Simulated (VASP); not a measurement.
Na16Cu (a cell with a defect), 17 atoms in the cell. The cell holds a defect, 17 atoms: a = 8.460 Å, b = 8.460 Å, c = 8.460 Å, α = 90.00°, β = 90.00°, γ = 90.00°. 

| Quantity | Value |
| --- | --- |
| Program | VASP 6.6.1 |
| Task | single point |
| Functional | PBE |
| Potentials or basis | VASP PAW PBE potentials, release 64 (Na_pv, Cu) |
| Cutoff | 520 eV |
| k mesh | 2 × 2 × 2 |
| Occupations | gaussian, width 0.15 eV |
| Spin | no spin polarisation |
| Dipole correction | no |
| Further INCAR settings | LREAL = Auto; ALGO = Normal; EDIFF = 1e-06; NBANDS = 76 |

Potentials or basis: VASP PAW PBE potentials, release 64 (Na_pv, Cu).

Command:

```sh
$ cat potpaw_PBE.64/Na_pv/POTCAR potpaw_PBE.64/Cu/POTCAR > POTCAR
$ mpirun -np 1 vasp_std > vasp.out
```

Hardware: 1 thread of Intel Xeon 8481C, on a shared host.

Q: How long does it take, and how much memory?

A: It took 9.7 min on 1 thread of Intel Xeon 8481C, on a shared host, peak memory 0.66 GiB. Counts: scf iterations 13, k points 8.
